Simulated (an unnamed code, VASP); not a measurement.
# One calculation of CdF2, two programs

File INCAR:

```
SYSTEM = CdF2
  PREC = Accurate
  ENCUT = 520
  EDIFF = 1E-6
  ISMEAR = 0
  SIGMA = 0.01
  LREAL = .False.
  LASPH = .True.
  NELM = 60
  ALGO = Normal
  ISIF = 2
  LWAVE = .False.
  LCHARG = .False.
  LDIPOL = .True.
  IDIPOL = 3
  DIPOL = 0.5 0.5 0.319
  GGA = PE
  NBANDS = 20
```

KPOINTS

```
Automatic mesh
0
Gamma
  12 12 1
  0 0 0
```

Contents of POSCAR:

```
CdF2
1.0
    3.5041968563      0.0000000000      0.0000000000
   -1.7520984281      3.0347234974      0.0000000000
    0.0000000000      0.0000000000     28.2548392816
Cd F
1 2
Direct
    0.0000000000      0.0000000000      0.3185295061
    0.3333333333      0.6666666667      0.3531644686
    0.6666666667      0.3333333333      0.2838945435
```

Input for the unnamed code:

```yaml
crystal:
  lattice:
    - [3.5041968563, 0.0, 0.0]
    - [-1.7520984281, 3.0347234974, 0.0]
    - [0.0, 0.0, 28.2548392816]
  atoms:
    - { symbol: Cd, position: [0.0, 0.0, 0.3185295061] }
    - { symbol: F, position: [0.3333333333, 0.6666666667, 0.3531644686] }
    - { symbol: F, position: [0.6666666667, 0.3333333333, 0.2838945435] }
  periodic: [true, true, false]
kpoints:
  mp_grid: { grid: [12, 12, 1] }
  band_path:
    path: [[0.0, 0.0, 0.0], [0.5, 0.0, 0.0], [0.3333333333, 0.3333333333, 0.0]]
    npoints: 1
hamiltonian:
  xc: pbe
scf:
  occupations: { method: fixed }
  n_extra_bands: 4
output:
  forces: true
  stress: true
  eigenvalues: true
```

Alike in both runs: task single point; functional PBE; k mesh 12 × 12 × 1; no spin polarisation.

```csv
,VASP,unnamed code
version,VASP 6.6.1,unnamed code
potentials or method,"VASP PAW PBE potentials, release 64 (Cd, F)","plane waves, PAW"
plane-wave cutoff (eV),520,420
occupations,"gaussian, width 0.01 eV",fixed
valence electrons in the cell,26,34
```

|  | VASP | unnamed code | unnamed code less VASP |
| --- | --- | --- | --- |
| gap on the k mesh at the Fermi level (eV) | 3.91 | 3.94 | +0.030 |
| rms of the force components (eV/Å) | 0.175 | 0.138 | -0.0371 |

Atom by atom the forces differ by 0.037 eV/Å (rms over components). VASP's potentials hold 26 valence electrons a cell and the unnamed code's 34, so a difference there can come from the potentials and not from the codes.

How long it took:

|  | unnamed code | VASP |
| --- | --- | --- |
| wall time | 4.7 s | not given |
| run on | 2 threads | 1 core |
| processor | Arm Neoverse V1 | Intel Xeon 6975P-C (Granite Rapids) |
| launch command | `dft run input.yaml --threads 2 --pin off --max-ram 2764MiB --backend cpu --events-out ev --progress --plain --runs-dir out` | `mpirun -np 1 vasp_std > vasp.out` |

Each run was timed once on a shared host, so it is rough. A run may also have computed things that aren't shown. The unnamed code was a development build. These times show the scale of the cost.
